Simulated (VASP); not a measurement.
# NbSi (P4/mmm) in VASP: a series of runs

NbSi is run at these levels: PBE; tasks: single point, relaxation of cell and atoms.

Everything below comes from runs of VASP 6.6.1. Logs are shortened: lines on timing, memory, paths and dates and some standing lists are left out, and cuts for length are marked.

**1. The cell of the first run**

The structure is tetragonal, space group P4/mmm (No. 123). The conventional cell has a = 2.937 Å, b = 2.937 Å, c = 3.625 Å, α = 90.00°, β = 90.00°, γ = 90.00°. Nb (site symmetry 4/mmm) has 8 Si at 2.76 Å and 4 Nb at 2.94 Å within 3.6 Å. Within 3.6 Å of Si (site symmetry 4/mmm) lie 8 Nb at 2.76 Å and 4 Si at 2.94 Å.

**2. Single point, PBE**

Contents of INCAR:

```
SYSTEM = NbSi
PREC     = Accurate       ! precision mode
ENCUT    = 520            ! plane-wave cutoff, eV
EDIFF    = 1E-6           ! SCF threshold, eV
ISMEAR   = 0              ! smearing method
SIGMA    = 0.1            ! smearing width, eV
LREAL    = .FALSE.        ! projectors in reciprocal space
LASPH    = .TRUE.         ! aspherical terms in the spheres
NELM     = 80             ! most SCF steps
ALGO     = Normal         ! electronic algorithm
ISIF     = 2              ! what is computed and relaxed
LWAVE    = .FALSE.        ! write WAVECAR
LCHARG   = .FALSE.        ! write CHGCAR
GGA      = PE             ! functional
NBANDS   = 16             ! bands
```

Contents of KPOINTS:

```
Automatic mesh
0
G
  14 14 12
  0 0 0
```

Contents of POSCAR:

```
NbSi
1.0
    2.9373290530      0.0000000000      0.0000000000
    0.0000000000      2.9373290530      0.0000000000
    0.0000000000      0.0000000000      3.6254694114
Nb Si
1 1
Direct
    0.5000000000      0.5000000000      0.5000000000
    0.0000000000      0.0000000000      0.0000000000
```

Potentials or basis: VASP PAW PBE potentials, release 64 (Nb_sv, Si).

Run with:

```
$ cat potpaw_PBE.64/Nb_sv/POTCAR potpaw_PBE.64/Si/POTCAR > POTCAR
$ mpirun -np 1 vasp_std > vasp.out
```

OUTCAR:

```text
SYSTEM = NbSi
   PREC = Accurate
   ENCUT = 520
   EDIFF = 1E-6
   ISMEAR = 0
   LREAL = .FALSE.
   LASPH = .TRUE.
   NELM = 80
   ISIF = 2
   GGA = PE

 ion  position               nearest neighbor table
   1  0.500  0.500  0.500-   2 2.76   2 2.76   2 2.76   2 2.76   2 2.76   2 2.76   2 2.76   2 2.76

   2  0.000  0.000  0.000-   1 2.76   1 2.76   1 2.76   1 2.76   1 2.76   1 2.76   1 2.76   1 2.76

  LATTYP: Found a simple tetragonal cell.
 ALAT       =     2.9373290530
 C/A-ratio  =     1.2342741811

  Lattice vectors:

 A1 = (   2.9373290530,   0.0000000000,   0.0000000000)
 A2 = (   0.0000000000,   2.9373290530,   0.0000000000)
 A3 = (   0.0000000000,   0.0000000000,   3.6254694114)

Analysis of symmetry for initial positions (statically):
=====================================================================
 Subroutine PRICEL returns:
 Original cell was already a primitive cell.

 Routine SETGRP: Setting up the symmetry group for a
 simple tetragonal supercell.

 Subroutine GETGRP returns: Found 16 space group operations
 (whereof 16 operations were pure point group operations)
 out of a pool of 16 trial point group operations.

The static configuration has the point symmetry D_4h.

Analysis of symmetry for dynamics (positions and initial velocities):
=====================================================================
 Subroutine PRICEL returns:
 Original cell was already a primitive cell.

 Routine SETGRP: Setting up the symmetry group for a
 simple tetragonal supercell.

 Subroutine GETGRP returns: Found 16 space group operations
 (whereof 16 operations were pure point group operations)
 out of a pool of 16 trial point group operations.

The dynamic configuration has the point symmetry D_4h.

 Subroutine INISYM returns: Found 16 space group operations
 (whereof 16 operations are pure point group operations),
 and found     1 'primitive' translations

----------------------------------------------------------------------------------------

                                     Primitive cell

  volume of cell :      31.2802

  direct lattice vectors                    reciprocal lattice vectors
     2.937329053  0.000000000  0.000000000     0.340445344  0.000000000  0.000000000
     0.000000000  2.937329053  0.000000000     0.000000000  0.340445344  0.000000000
     0.000000000  0.000000000  3.625469411     0.000000000  0.000000000  0.275826351

  length of vectors
     2.937329053  2.937329053  3.625469411     0.340445344  0.340445344  0.275826351

  position of ions in fractional coordinates (direct lattice)
     0.500000000  0.500000000  0.500000000
     0.000000000  0.000000000  0.000000000

  ion indices of the primitive-cell ions
   primitive index   ion index
                 1           1
                 2           2

----------------------------------------------------------------------------------------

 KPOINTS: Automatic mesh

Automatic generation of k-mesh.
 Grid dimensions read from file:
 generate k-points for:   14   14   12

 Generating k-lattice:

  Cartesian coordinates                     Fractional coordinates (reciprocal lattice)
     0.024317525  0.000000000  0.000000000     0.071428571  0.000000000  0.000000000
     0.000000000  0.024317525  0.000000000     0.000000000  0.071428571  0.000000000
     0.000000000  0.000000000  0.022985529     0.000000000  0.000000000  0.083333333

  Length of vectors
     0.024317525  0.024317525  0.022985529

  Shift w.r.t. Gamma in fractional coordinates (k-lattice)
     0.000000000  0.000000000  0.000000000

 Subroutine IBZKPT returns following result:
 ===========================================

 Found    252 irreducible k-points:

 Following reciprocal coordinates:
            Coordinates               Weight
  0.000000  0.000000  0.000000      1.000000
  0.071429  0.000000  0.000000      4.000000
  0.142857  0.000000  0.000000      4.000000
  0.214286  0.000000  0.000000      4.000000
  0.285714  0.000000  0.000000      4.000000
  0.357143  0.000000  0.000000      4.000000
[... 16 lines left out ...]
  0.285714  0.214286  0.000000      8.000000
  0.357143  0.214286  0.000000      8.000000
 [... further k-points ...]
   k-points           NKPTS =    252   k-points in BZ     NKDIM =    252   number of bands    NBANDS=     16
   number of dos      NEDOS =    301   number of ions     NIONS =      2
   total plane-waves  NPLWV =  16128
   dimension x,y,z NGX =    24 NGY =   24 NGZ =   28
   dimension x,y,z NGXF=    48 NGYF=   48 NGZF=   56
   ions per type =               1   1
   NGX,Y,Z   is equivalent  to a cutoff of  13.58, 13.58, 12.84 a.u.
   NGXF,Y,Z  is equivalent  to a cutoff of  27.17, 27.17, 25.68 a.u.
 SYSTEM =  NbSi
   PREC   = accura    normal or accurate (medium, high low for compatibility)
   ISTART =      0    job   : 0-new  1-cont  2-samecut
   ICHARG =      2    charge: 1-file 2-atom 10-const
   ISPIN  =      1    spin polarized calculation?
   LNONCOLLINEAR =      F non collinear calculations
   LSORBIT =      F    spin-orbit coupling
   LASPH  =      T    aspherical Exc in radial PAW
   ENCUT  =  520.0 eV  38.22 Ry    6.18 a.u.   5.46  5.46  6.74*2*pi/ulx,y,z
   NELM   =     80;   NELMIN=  2; NELMDL= -5     # of ELM steps
   EDIFF  = 0.1E-05   stopping-criterion for ELM
   LREAL  =      F    real-space projection
   EDIFFG = 0.1E-04   stopping-criterion for IOM
   NSW    =      0    number of steps for IOM
   IBRION =     -1    ionic relax: 0-MD 1-quasi-New 2-CG
   NFREE  =      0    steps in history (QN), initial steepest desc. (CG)
   ISIF   =      2    stress and relaxation
   ISYM   =      2    0-nonsym 1-usesym 2-fastsym
   POTIM  = 0.5000    time-step for ionic-motion
   TEBEG  =    0.0;   TEEND  =   0.0 temperature during run
   PSTRESS=    0.0 pullay stress
   NELECT =      17.0000    total number of electrons
   NUPDOWN=      -1.0000    fix difference up-down
   EMIN   =  10.00;   EMAX   =-10.00  energy-range for DOS
   EFERMI =   0.00;   METHOD = LEGACY
   ISMEAR =     0;   SIGMA  =   0.10  broadening in eV -4-tet -1-fermi 0-gaus
   EFERMI_NEDOS =   21; number of points for ismear=-14 and -15
   IALGO  =     38    algorithm
   IMIX   =      4    mixing-type and parameters
     AMIX     =   0.40;   BMIX     =  1.00
     AMIX_MAG =   1.60;   BMIX_MAG =  1.00
  volume/ion in A,a.u.               =      15.64       105.54
  Fermi-wavevector in a.u.,A,eV,Ry     =   1.335984  2.524644 24.284410  1.784854
  Thomas-Fermi vector in A             =   2.464646
   LORBIT       =      0    0 simple, 1 ext, 2 COOP (PROOUT), +10 PAW based schemes
   GGA     = PE    functional components
   LHFCALC =     F    Hartree Fock is set to
   AEXX    =    0.0000 exact exchange contribution
   IVDW    =     0    specifies the selected vdW correction
   LEPSILON=     F    determine dielectric tensor
   LRPA    =     F    only Hartree local field effects (RPA)
 non-spin polarized calculation
 Gauss-broadening in eV      SIGMA  =   0.10
  energy-cutoff  :      520.00
  volume of cell :       31.28
 maximum number of plane-waves:       861
 NGX is ok and might be reduce to    24
   NGX = 11   NGY = 11   NGZ = 13

 number of electron      16.9999999 magnetization

 Free energy of the ion-electron system (eV)
  ---------------------------------------------------
  ext. energy  EPLUGINS =         0.00000000
  ---------------------------------------------------
  free energy    TOTEN  =       -16.07664791 eV

  energy without entropy =      -16.06705651  energy(sigma->0) =      -16.07185221

 E-fermi :  11.6190     XC(G=0): -12.0887

 val. band max:       11.6175310479   @ k =   0.4286   0.0000   0.0000
 cond. band min:      11.6281593099   @ k =   0.2143   0.0714   0.3333
 fundamental gap:      0.0106282620
 Fermi energy:        11.6189532048

 k-point     1 :       0.0000    0.0000    0.0000
  band No.  band energies     occupation
      1     -43.4256      2.00000
      2     -19.5489      2.00000
      3     -19.1206      2.00000
      4     -19.1206      2.00000
      5       0.0241      2.00000
      6       8.1992      2.00000
[... 8 lines left out ...]
     15      20.1542      0.00000
     16      23.0957      0.00000

 k-point     2 :       0.0714    0.0000    0.0000
  band No.  band energies     occupation
      1     -43.4216      2.00000
      2     -19.5442      2.00000
      3     -19.1613      2.00000
      4     -19.1170      2.00000
      5       0.1236      2.00000
      6       8.2784      2.00000
[... 8 lines left out ...]
     15      20.4553      0.00000
     16      23.2619      0.00000

 k-point     3 :       0.1429    0.0000    0.0000
  band No.  band energies     occupation
      1     -43.4105      2.00000
      2     -19.5312      2.00000
      3     -19.2741      2.00000
      4     -19.1071      2.00000
      5       0.4169      2.00000
      6       8.4829      2.00000
[... 8 lines left out ...]
     15      20.6239      0.00000
     16      24.2525      0.00000

 k-point     4 :       0.2143    0.0000    0.0000
  band No.  band energies     occupation
      1     -43.3944      2.00000
      2     -19.5124      2.00000
      3     -19.4340      2.00000
      4     -19.0927      2.00000
      5       0.8897      2.00000
      6       8.4959      2.00000
[... 8 lines left out ...]
     15      20.5947      0.00000
     16      24.1568      0.00000

 k-point     5 :       0.2857    0.0000    0.0000
  band No.  band energies     occupation
      1     -43.3764      2.00000
      2     -19.6073      2.00000
      3     -19.4913      2.00000
      4     -19.0766      2.00000
      5       1.5233      2.00000
      6       7.7859      2.00000
[... 8 lines left out ...]
     15      20.7763      0.00000
     16      22.7781      0.00000

 k-point     6 :       0.3571    0.0000    0.0000
  band No.  band energies     occupation
      1     -43.3601      2.00000
      2     -19.7599      2.00000
      3     -19.4723      2.00000
      4     -19.0621      2.00000
      5       2.2939      2.00000
      6       6.7409      2.00000
[... 8 lines left out ...]
     15      21.0737      0.00000
     16      21.4637      0.00000
[... 267 lines left out ...]
 k-point    21 :       0.5000    0.1429    0.0000
  band No.  band energies     occupation
      1     -43.3302      2.00000
      2     -19.8780      2.00000
      3     -19.4381      2.00000
      4     -19.1918      2.00000
      5       3.8592      2.00000
      6       5.3796      2.00000
[... 8 lines left out ...]
     15      19.6370      0.00000
     16      20.0934      0.00000

 k-point    22 :       0.2143    0.2143    0.0000
  band No.  band energies     occupation
      1     -43.3636      2.00000
      2     -19.4770      2.00000
      3     -19.4118      2.00000
      4     -19.3845      2.00000
      5       1.6730      2.00000
      6       8.6271      2.00000
[... 8 lines left out ...]
     15      22.3220      0.00000
     16      23.7893      0.00000

 k-point    23 :       0.2857    0.2143    0.0000
  band No.  band energies     occupation
      1     -43.3459      2.00000
      2     -19.5683      2.00000
      3     -19.4566      2.00000
      4     -19.3766      2.00000
      5       2.2365      2.00000
      6       8.0774      2.00000
[... 8 lines left out ...]
     15      21.5441      0.00000
     16      22.6764      0.00000

 k-point    24 :       0.3571    0.2143    0.0000
  band No.  band energies     occupation
      1     -43.3298      2.00000
      2     -19.7168      2.00000
      3     -19.4382      2.00000
      4     -19.3586      2.00000
      5       2.9026      2.00000
      6       7.1948      2.00000
[... 8 lines left out ...]
     15      21.1606      0.00000
     16      21.5229      0.00000

 [... further k-points ...]

------------------------ aborting loop because EDIFF is reached ----------------------------------------

  FORCE on cell =-STRESS in cart. coord.  units (eV):
  Direction    XX          YY          ZZ          XY          YZ          ZX
  --------------------------------------------------------------------------------------
  -------------------------------------------------------------------------------------
  Total       -0.0660383     -0.0660383     -0.0614017      0.0000000      0.0000000      0.0000000
  in kB       -3.3824946     -3.3824946     -3.1450066      0.0000000      0.0000000      0.0000000
  external PRESSURE =      -3.3033319 kB  Pullay stress =       0.0000000 kB

 VOLUME and BASIS-vectors are now :
 -----------------------------------------------------------------------------
  energy-cutoff  :      520.00
  volume of cell :       31.28
      direct lattice vectors                 reciprocal lattice vectors
     2.937329053  0.000000000  0.000000000     0.340445344  0.000000000  0.000000000
     0.000000000  2.937329053  0.000000000     0.000000000  0.340445344  0.000000000
     0.000000000  0.000000000  3.625469411     0.000000000  0.000000000  0.275826351

 POSITION                                       TOTAL-FORCE (eV/Angst)
 -----------------------------------------------------------------------------------
      1.46866      1.46866      1.81273         0.000000      0.000000      0.000000
      0.00000      0.00000      0.00000         0.000000      0.000000      0.000000
 -----------------------------------------------------------------------------------
    total drift:                                0.000000      0.000000     -0.000000

  FREE ENERGIE OF THE ION-ELECTRON SYSTEM (eV)
  ---------------------------------------------------
  free  energy   TOTEN  =       -16.0766479096 eV

  energy  without entropy=      -16.0670565102  energy(sigma->0) =      -16.07185221
```

Wall time 65 s (1 thread of Intel Xeon 6975P-C, shared host); peak memory 0.24 GiB.

What came out:

* Free energy: -16.0766 eV
* Pressure: -0.3 GPa

Levels at points of the mesh, in eV from the Fermi level:
```
           k point  band 6  band 7  band 8  band 9  band 10  band 11
(0.00, 0.00, 0.00)   -3.42   -2.96   -0.60    1.65     1.65     3.16
(0.50, 0.00, 0.00)   -6.66   -3.47   -1.84   -0.09     2.34     4.56
(0.50, 0.50, 0.00)   -2.93   -2.93   -2.08   -1.42    -1.42     2.57
(0.00, 0.00, 0.50)   -6.75   -2.46   -0.27   -0.27     1.04     3.30
(0.50, 0.00, 0.50)   -4.23   -2.71   -2.67    0.51     1.22     2.09
(0.50, 0.50, 0.50)   -5.35   -5.35   -3.97    2.61     2.79     4.09
```

(Part 1 of 2 ends here.)
